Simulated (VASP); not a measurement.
# Re (P6_3/mmc) in VASP: notebook

The runs below take Re through single point, relaxation of cell and atoms, with PBE.

All numbers are computed with VASP 6.6.1; they aren't measurements. Logs are shortened: lines on timing, memory, paths and dates and some standing lists are left out, and cuts for length are marked.

## 1. The cell of the first run

The structure is hexagonal, space group P6_3/mmc (No. 194). Conventional cell: a = 2.730 Å, b = 2.730 Å, c = 8.811 Å, α = 90.00°, β = 90.00°, γ = 120.00°. Within 3.6 Å of Re (site symmetry -3m) lie 12 Re at 2.71 to 2.73 Å. Re (site symmetry -6m2) has 12 Re at 2.71 to 2.73 Å within 3.6 Å.

## 2. Single point, PBE

INCAR

```
ALGO = Normal
EDIFF = 1E-6
ENCUT = 600
GGA = PE
GGA_COMPAT = F
ISIF = 2
ISMEAR = 1
LASPH = T
LCHARG = F
LREAL = F
LWAVE = F
NBANDS = 22
NELM = 120
PREC = Accurate
SIGMA = 0.1
```

KPOINTS

```
k-points
0
Gamma
  10 10 3
```

POSCAR

```
Re
1.0
    2.7299291094      0.0000002849      0.0000000000
   -1.3649648014      2.3641878169      0.0000000000
    0.0000000000      0.0000000000      8.8107135555
Re
4
Direct
    0.0000000000      0.0000000000      0.0000000000
    0.3333333333      0.6666666667      0.2500000000
    0.0000000000      0.0000000000      0.5000000000
    0.6666666667      0.3333333333      0.7500000000
```

Potentials or basis: VASP PAW PBE potentials, release 64 (Re).

Command:

```bash
$ cat potpaw_PBE.64/Re/POTCAR > POTCAR
$ mpirun -np 1 vasp_std > vasp.out
```

OUTCAR:

```text
EDIFF = 1E-6
   ENCUT = 600
   GGA = PE
   ISIF = 2
   ISMEAR = 1
   LASPH = T
   LREAL = F
   NELM = 120
   PREC = Accurate

 ion  position               nearest neighbor table
   1  0.000  0.000  0.000-   2 2.71   4 2.71   4 2.71   2 2.71   4 2.71   2 2.71
   2  0.333  0.667  0.250-   1 2.71   3 2.71   1 2.71   3 2.71   1 2.71   3 2.71
   3  0.000  0.000  0.500-   2 2.71   4 2.71   4 2.71   2 2.71   4 2.71   2 2.71
   4  0.667  0.333  0.750-   1 2.71   3 2.71   1 2.71   3 2.71   1 2.71   3 2.71

  LATTYP: Found a hexagonal cell.
 ALAT       =     2.7299291094
 C/A-ratio  =     3.2274514108

  Lattice vectors:

 A1 = (   2.7299291094,   0.0000002849,   0.0000000000)
 A2 = (  -1.3649648014,   2.3641878169,   0.0000000000)
 A3 = (   0.0000000000,   0.0000000000,   8.8107135555)

Analysis of symmetry for initial positions (statically):
=====================================================================
 Subroutine PRICEL returns:
 Original cell was already a primitive cell.

 Routine SETGRP: Setting up the symmetry group for a
 hexagonal supercell.

 Subroutine GETGRP returns: Found 24 space group operations
 (whereof 12 operations were pure point group operations)
 out of a pool of 24 trial point group operations.

The static configuration has the point symmetry D_3d.
 The point group associated with its full space group is D_6h.

Analysis of symmetry for dynamics (positions and initial velocities):
=====================================================================
 Subroutine PRICEL returns:
 Original cell was already a primitive cell.

 Routine SETGRP: Setting up the symmetry group for a
 hexagonal supercell.

 Subroutine GETGRP returns: Found 24 space group operations
 (whereof 12 operations were pure point group operations)
 out of a pool of 24 trial point group operations.

The dynamic configuration has the point symmetry D_3d.
 The point group associated with its full space group is D_6h.

 Subroutine INISYM returns: Found 24 space group operations
 (whereof 12 operations are pure point group operations),
 and found     1 'primitive' translations

----------------------------------------------------------------------------------------

                                     Primitive cell

  volume of cell :      56.8649

  direct lattice vectors                    reciprocal lattice vectors
     2.729929109  0.000000285  0.000000000     0.366309856  0.211489145  0.000000000
    -1.364964801  2.364187817  0.000000000    -0.000000044  0.422978214  0.000000000
     0.000000000  0.000000000  8.810713555     0.000000000  0.000000000  0.113498185

  length of vectors
     2.729929109  2.729929109  8.810713555     0.422978214  0.422978214  0.113498185

  position of ions in fractional coordinates (direct lattice)
     0.000000000  0.000000000  0.000000000
     0.333333333  0.666666667  0.250000000
     0.000000000  0.000000000  0.500000000
     0.666666667  0.333333333  0.750000000

  ion indices of the primitive-cell ions
   primitive index   ion index
                 1           1
                 2           2
                 3           3
                 4           4

----------------------------------------------------------------------------------------

 KPOINTS: k-points

Automatic generation of k-mesh.
 Grid dimensions read from file:
 generate k-points for:   10   10    3

 Generating k-lattice:

  Cartesian coordinates                     Fractional coordinates (reciprocal lattice)
     0.036630986  0.021148915  0.000000000     0.100000000  0.000000000  0.000000000
    -0.000000004  0.042297821  0.000000000     0.000000000  0.100000000  0.000000000
     0.000000000  0.000000000  0.037832728     0.000000000  0.000000000  0.333333333

  Length of vectors
     0.042297821  0.042297821  0.037832728

  Shift w.r.t. Gamma in fractional coordinates (k-lattice)
     0.000000000  0.000000000  0.000000000

 Subroutine IBZKPT returns following result:
 ===========================================

 Found     28 irreducible k-points:

 Following reciprocal coordinates:
            Coordinates               Weight
  0.000000  0.000000  0.000000      1.000000
  0.100000  0.000000  0.000000      6.000000
  0.200000  0.000000  0.000000      6.000000
  0.300000  0.000000  0.000000      6.000000
  0.400000  0.000000  0.000000      6.000000
  0.500000 -0.000000  0.000000      3.000000
[... 16 lines left out ...]
  0.300000  0.100000  0.333333     24.000000
  0.400000  0.100000  0.333333     24.000000
 [... further k-points ...]
   k-points           NKPTS =     28   k-points in BZ     NKDIM =     28   number of bands    NBANDS=     22
   number of dos      NEDOS =    301   number of ions     NIONS =      4
   total plane-waves  NPLWV =  40320
   dimension x,y,z NGX =    24 NGY =   24 NGZ =   70
   dimension x,y,z NGXF=    48 NGYF=   48 NGZF=  140
   ions per type =               4
   NGX,Y,Z   is equivalent  to a cutoff of  14.62, 14.62, 13.21 a.u.
   NGXF,Y,Z  is equivalent  to a cutoff of  29.23, 29.23, 26.42 a.u.
 SYSTEM =  unknown system
   PREC   = accura    normal or accurate (medium, high low for compatibility)
   ISTART =      0    job   : 0-new  1-cont  2-samecut
   ICHARG =      2    charge: 1-file 2-atom 10-const
   ISPIN  =      1    spin polarized calculation?
   LNONCOLLINEAR =      F non collinear calculations
   LSORBIT =      F    spin-orbit coupling
   LASPH  =      T    aspherical Exc in radial PAW
   ENCUT  =  600.0 eV  44.10 Ry    6.64 a.u.   5.45  5.45 17.60*2*pi/ulx,y,z
   NELM   =    120;   NELMIN=  2; NELMDL= -5     # of ELM steps
   EDIFF  = 0.1E-05   stopping-criterion for ELM
   LREAL  =      F    real-space projection
   EDIFFG = 0.1E-04   stopping-criterion for IOM
   NSW    =      0    number of steps for IOM
   IBRION =     -1    ionic relax: 0-MD 1-quasi-New 2-CG
   NFREE  =      0    steps in history (QN), initial steepest desc. (CG)
   ISIF   =      2    stress and relaxation
   ISYM   =      2    0-nonsym 1-usesym 2-fastsym
   POTIM  = 0.5000    time-step for ionic-motion
   TEBEG  =    0.0;   TEEND  =   0.0 temperature during run
   PSTRESS=    0.0 pullay stress
   NELECT =      28.0000    total number of electrons
   NUPDOWN=      -1.0000    fix difference up-down
   EMIN   =  10.00;   EMAX   =-10.00  energy-range for DOS
   EFERMI =   0.00;   METHOD = LEGACY
   ISMEAR =     1;   SIGMA  =   0.10  broadening in eV -4-tet -1-fermi 0-gaus
   EFERMI_NEDOS =   21; number of points for ismear=-14 and -15
   IALGO  =     38    algorithm
   IMIX   =      4    mixing-type and parameters
     AMIX     =   0.40;   BMIX     =  1.00
     AMIX_MAG =   1.60;   BMIX_MAG =  1.00
  volume/ion in A,a.u.               =      14.22        95.94
  Fermi-wavevector in a.u.,A,eV,Ry     =   1.292744  2.442933 22.737897  1.671188
  Thomas-Fermi vector in A             =   2.424433
   LORBIT       =      0    0 simple, 1 ext, 2 COOP (PROOUT), +10 PAW based schemes
   GGA     = PE    functional components
   LHFCALC =     F    Hartree Fock is set to
   AEXX    =    0.0000 exact exchange contribution
   IVDW    =     0    specifies the selected vdW correction
   LEPSILON=     F    determine dielectric tensor
   LRPA    =     F    only Hartree local field effects (RPA)
 non-spin polarized calculation
 Methfessel and Paxton  Order N= 1 SIGMA  =   0.10
  energy-cutoff  :      600.00
  volume of cell :       56.86
 maximum number of plane-waves:      1937
 NGX is ok and might be reduce to    24

 number of electron      27.9999999 magnetization

 Free energy of the ion-electron system (eV)
  ---------------------------------------------------
  ext. energy  EPLUGINS =         0.00000000
  ---------------------------------------------------
  free energy    TOTEN  =       -49.52402184 eV

  energy without entropy =      -49.52423293  energy(sigma->0) =      -49.52409220

 E-fermi :   8.4683     XC(G=0): -13.9197

 val. band max:        8.4479639740   @ k =   0.3000   0.0000   0.0000
 cond. band min:       8.4878454615   @ k =   0.2000   0.1000   0.0000
 fundamental gap:      0.0398814875
 Fermi energy:         8.4682673557

 k-point     1 :       0.0000    0.0000    0.0000
  band No.  band energies     occupation
      1      -1.7885      2.00000
      2       0.5746      2.00000
      3       0.6904      2.00000
      4       1.4585      2.00000
      5       5.7510      2.00000
      6       5.8608      2.00000
[... 14 lines left out ...]
     21      11.0604      0.00000
     22      11.0604      0.00000

 k-point     2 :       0.1000    0.0000    0.0000
  band No.  band energies     occupation
      1      -1.3673      2.00000
      2       0.9657      2.00000
      3       1.0756      2.00000
      4       1.8575      2.00000
      5       5.2351      2.00000
      6       5.5666      2.00000
[... 14 lines left out ...]
     21      10.9894      0.00000
     22      11.1439      0.00000

 k-point     3 :       0.2000    0.0000    0.0000
  band No.  band energies     occupation
      1      -0.2365      2.00000
      2       1.8221      2.00000
      3       1.8997      2.00000
      4       2.7662      2.00000
      5       4.5037      2.00000
      6       4.9271      2.00000
[... 14 lines left out ...]
     21      11.3920      0.00000
     22      11.5058      0.00000

 k-point     4 :       0.3000    0.0000    0.0000
  band No.  band energies     occupation
      1       1.0904      2.00000
      2       2.0709      2.00000
      3       2.2140      2.00000
      4       3.0087      2.00000
      5       4.1534      2.00000
      6       4.2036      2.00000
[... 14 lines left out ...]
     21      12.0938      0.00000
     22      12.2319      0.00000

 k-point     5 :       0.4000    0.0000    0.0000
  band No.  band energies     occupation
      1       1.5106      2.00000
      2       1.6686      2.00000
      3       2.1664      2.00000
      4       2.9043      2.00000
      5       3.6330      2.00000
      6       3.8972      2.00000
[... 14 lines left out ...]
     21      12.6873      0.00000
     22      12.8913      0.00000

 k-point     6 :       0.5000   -0.0000    0.0000
  band No.  band energies     occupation
      1       1.4519      2.00000
      2       1.4606      2.00000
      3       2.0484      2.00000
      4       2.8796      2.00000
      5       3.4233      2.00000
      6       3.9733      2.00000
[... 14 lines left out ...]
     21      13.1539      0.00000
     22      13.1647      0.00000

 k-point     7 :       0.1000    0.1000    0.0000
  band No.  band energies     occupation
      1      -0.5812      2.00000
      2       1.6264      2.00000
      3       1.7210      2.00000
      4       2.5537      2.00000
      5       4.6661      2.00000
      6       5.1786      2.00000
[... 324 lines left out ...]
      6       3.0408      2.00000
[... 14 lines left out ...]
     21      13.5395      0.00000
     22      13.9529      0.00000

 k-point    21 :       0.1000    0.1000    0.3333
  band No.  band energies     occupation
      1      -0.2857      2.00000
      2       0.5421      2.00000
      3       2.4983      2.00000
      4       2.6026      2.00000
      5       4.8542      2.00000
      6       5.1197      2.00000
[... 14 lines left out ...]
     21      11.4982      0.00000
     22      12.2229      0.00000

 k-point    22 :       0.2000    0.1000    0.3333
  band No.  band energies     occupation
      1       0.9399      2.00000
      2       1.5036      2.00000
      3       3.1432      2.00000
      4       3.4796      2.00000
      5       4.0220      2.00000
      6       4.3587      2.00000
[... 14 lines left out ...]
     21      11.6881      0.00000
     22      12.3719      0.00000

 k-point    23 :       0.3000    0.1000    0.3333
  band No.  band energies     occupation
      1       1.8490      2.00000
      2       2.1273      2.00000
      3       2.6323      2.00000
      4       3.1497      2.00000
      5       3.4147      2.00000
      6       3.8268      2.00000
[... 14 lines left out ...]
     21      12.5454      0.00000
     22      12.7908      0.00000

 k-point    24 :       0.4000    0.1000    0.3333
  band No.  band energies     occupation
      1       1.9517      2.00000
      2       2.1059      2.00000
      3       2.4425      2.00000
      4       2.7964      2.00000
      5       3.1334      2.00000
      6       3.3447      2.00000
[... 14 lines left out ...]
     21      13.9380      0.00000
     22      14.2270      0.00000

 [... further k-points ...]

------------------------ aborting loop because EDIFF is reached ----------------------------------------

  FORCE on cell =-STRESS in cart. coord.  units (eV):
  Direction    XX          YY          ZZ          XY          YZ          ZX
  --------------------------------------------------------------------------------------
  -------------------------------------------------------------------------------------
  Total        7.1149893      7.1149893      7.1076667      0.0000000      0.0000000     -0.0000000
  in kB      200.4658406    200.4658406    200.2595257      0.0000000      0.0000000     -0.0000000
  external PRESSURE =     200.3970690 kB  Pullay stress =       0.0000000 kB

 VOLUME and BASIS-vectors are now :
 -----------------------------------------------------------------------------
  energy-cutoff  :      600.00
  volume of cell :       56.86
      direct lattice vectors                 reciprocal lattice vectors
     2.729929109  0.000000285  0.000000000     0.366309856  0.211489145  0.000000000
    -1.364964801  2.364187817  0.000000000    -0.000000044  0.422978214  0.000000000
     0.000000000  0.000000000  8.810713555     0.000000000  0.000000000  0.113498185

 POSITION                                       TOTAL-FORCE (eV/Angst)
 -----------------------------------------------------------------------------------
      0.00000      0.00000      0.00000         0.000000      0.000000     -0.000000
     -0.00000      1.57613      2.20268        -0.000000     -0.000000     -0.000000
      0.00000      0.00000      4.40536         0.000000      0.000000     -0.000000
      1.36496      0.78806      6.60804        -0.000000      0.000000      0.000000
 -----------------------------------------------------------------------------------
    total drift:                               -0.000000      0.000000      0.000000

  FREE ENERGIE OF THE ION-ELECTRON SYSTEM (eV)
  ---------------------------------------------------
  free  energy   TOTEN  =       -49.5240218400 eV

  energy  without entropy=      -49.5242329311  energy(sigma->0) =      -49.52409220
```

Wall time 36 s (1 thread of Intel Xeon 8481C, shared host); peak memory 0.2 GiB.

What came out:

```yaml
Free_energy: -49.5240 eV
Pressure: 20.0 GPa
Band_gap_on_the_k_mesh: zero (bands 14 and 15 overlap by 2.66 eV)
```

Levels at points of the mesh, in eV from the Fermi level:
| k point | band 11 | band 12 | band 13 | band 14 | band 15 | band 16 | band 17 | band 18 |
| --- | --- | --- | --- | --- | --- | --- | --- | --- |
| (0.00, 0.00, 0.00) | -1.78 | -1.33 | -1.33 | -1.24 | -1.24 | 0.54 | 0.60 | 0.60 |
| (0.50, 0.00, 0.00) | -0.89 | 0.25 | 0.26 | 1.20 | 2.19 | 4.07 | 4.08 | 4.21 |

Caveat: the cell stands under pressure; spin-orbit coupling is left out, which moves the levels of the heavy elements.

## 3. Single point, PBE

This run uses another cell than the first one, of 14.73 Å³/atom.

INCAR

```
PREC = Accurate
ENCUT = 600
EDIFF = 1E-6
ISMEAR = 1
SIGMA = 0.1
LREAL = False
LASPH = True
NELM = 120
ALGO = Normal
ISIF = 2
LWAVE = False
LCHARG = False
GGA = PE
NBANDS = 22
GGA_COMPAT = False
```

KPOINTS

```
regular mesh
0
Gamma
  10 10 3
```

POSCAR

```
Re
1.0
    2.7630335527      0.0000002883      0.0000000000
   -1.3815170261      2.3928571040      0.0000000000
    0.0000000000      0.0000000000      8.9141362308
Re
4
Direct
    0.0000000000      0.0000000000      0.0000000000
    0.3333333333      0.6666666667      0.2500000000
    0.0000000000      0.0000000000      0.5000000000
    0.6666666667      0.3333333333      0.7500000000
```

Potentials or basis: VASP PAW PBE potentials, release 64 (Re).

Command:

```bash
$ cat potpaw_PBE.64/Re/POTCAR > POTCAR
$ mpirun -np 1 vasp_std > vasp.out
```

Wall time 28 s (1 thread of Intel Xeon 8481C, shared host); peak memory 0.21 GiB.

It converged, with:

* Free energy: -49.6815 eV
* Pressure: 4.8 GPa
* Band gap on the k mesh: zero (bands 14 and 15 overlap by 2.49 eV)

Levels at points of the mesh, in eV from the Fermi level:
| k point | band 12 | band 13 | band 14 | band 15 | band 16 | band 17 |
| --- | --- | --- | --- | --- | --- | --- |
| (0.00, 0.00, 0.00) | -1.25 | -1.25 | -1.17 | -1.17 | 0.47 | 0.58 |
| (0.50, 0.00, 0.00) | 0.25 | 0.26 | 1.11 | 2.05 | 3.85 | 3.86 |

Caveat: the cell stands under pressure; spin-orbit coupling is left out, which moves the levels of the heavy elements.

## 4. Relaxation of cell and atoms, PBE, target pressure 10 GPa, at which the enthalpy is minimised

This run uses another cell than the first one, of 14.81 Å³/atom.

INCAR

```
SYSTEM = Re
PREC     = Accurate       ! precision mode
ENCUT    = 600            ! plane-wave cutoff, eV
EDIFF    = 1E-7           ! SCF threshold, eV
ISMEAR   = 1              ! smearing method
SIGMA    = 0.1            ! smearing width, eV
LREAL    = .False.        ! projectors in reciprocal space
LASPH    = .True.         ! aspherical terms in the spheres
NELM     = 120            ! most SCF steps
ALGO     = Normal         ! electronic algorithm
ISIF     = 3              ! what is computed and relaxed
LWAVE    = .False.        ! write WAVECAR
LCHARG   = .False.        ! write CHGCAR
GGA      = PE             ! functional
IBRION   = 2              ! ionic algorithm
NSW      = 100            ! ionic steps
EDIFFG   = -0.01          ! ionic threshold
PSTRESS  = 100.0        
GGA_COMPAT= .False.      
NELMIN   = 4
```

KPOINTS

```
regular mesh
0
Gamma
  10 10 3
  0 0 0
```

POSCAR

```
Re
1.0
    2.7663870000      0.0000000000      0.0000000000
   -1.3831940000      2.3957620000      0.0000000000
    0.0000000000      0.0000000000      8.9388450000
Re
4
Direct
    0.0000000000      0.0000000000      0.0000000000
    0.3333333333      0.6666666667      0.2500000000
    0.0000000000      0.0000000000      0.5000000000
    0.6666666667      0.3333333333      0.7500000000
```

Command:

```bash
$ cat potpaw_PBE.64/Re/POTCAR > POTCAR
$ mpirun -np 1 vasp_std > vasp.out
```

Wall time 2.1 min (1 thread of Intel Xeon 8481C, shared host); peak memory 0.22 GiB.

It converged, with:

```
Free energy                                                : -49.6468 eV
Relaxed volume                                             : 14.54 Å³/atom
Relaxed cell                                               : a = 2.751 Å, b = 2.751 Å, c = 8.876 Å, α = 90.00°, β = 90.00°, γ = 120.00°
Space group after relaxing (to 0.1 Å)                      : P6_3/mmc (No. 194)
Energy change on relaxing (the run minimises the enthalpy) : +10.5 meV/atom
Ionic steps                                                : 9
Pressure after relaxing                                    : 10.0 GPa
Band gap on the k mesh                                     : zero (bands 14 and 15 overlap by 2.55 eV)
```

Step by step:
| step | energy change (eV) | largest force (eV/Å) | pressure (GPa) | volume (Å³) |
| --- | --- | --- | --- | --- |
| 1 | 0.0000 | 0.0000 | 2.73 | 59.24 |
| 2 | 0.8502 | 0.0000 | 50.23 | 53.67 |
| 3 | 0.0393 | 0.0000 | 9.73 | 58.22 |
| 4 | 0.0414 | 0.0000 | 9.96 | 58.18 |
| 5 | 0.0427 | 0.0000 | 10.12 | 58.16 |
| 6 | 0.0379 | 0.0000 | 9.58 | 58.24 |
| 7 | 0.0408 | 0.0000 | 9.90 | 58.19 |
| 8 | 0.0429 | 0.0000 | 10.16 | 58.16 |
| 9 | 0.0419 | 0.0000 | 10.04 | 58.18 |

Final structure:
```cif
data_structure
_symmetry_space_group_name_H-M 'P 1'
_symmetry_Int_Tables_number 1
_cell_length_a 2.7511
_cell_length_b 2.7511
_cell_length_c 8.8758
_cell_angle_alpha 90.000
_cell_angle_beta 90.000
_cell_angle_gamma 120.000
_cell_volume 58.18
loop_
_atom_site_label
_atom_site_type_symbol
_atom_site_fract_x
_atom_site_fract_y
_atom_site_fract_z
_atom_site_occupancy
Re1 Re 0.00000 0.00000 0.00000 1
Re2 Re 0.33333 0.66667 0.25000 1
Re3 Re 0.00000 0.00000 0.50000 1
Re4 Re 0.66667 0.33333 0.75000 1
```

Levels at points of the mesh, in eV from the Fermi level:
```csv
k point,band 10,band 11,band 12,band 13,band 14,band 15,band 16,band 17,band 18
"(0.00, 0.00, 0.00)",-2.01,-1.71,-1.28,-1.28,-1.20,-1.20,0.50,0.58,0.58
"(0.50, 0.00, 0.00)",-2.14,-0.87,0.25,0.26,1.14,2.10,3.93,3.94,4.07
```

Caveat: the cell is relaxed towards a set pressure, so the run minimises the enthalpy, not the energy; the highest band is partly filled, so the run has too few bands; spin-orbit coupling is left out, which moves the levels of the heavy elements.

[end of part 1 of 2]

The gap in the log of VASP goes by the Fermi energy; the results here count the filled bands.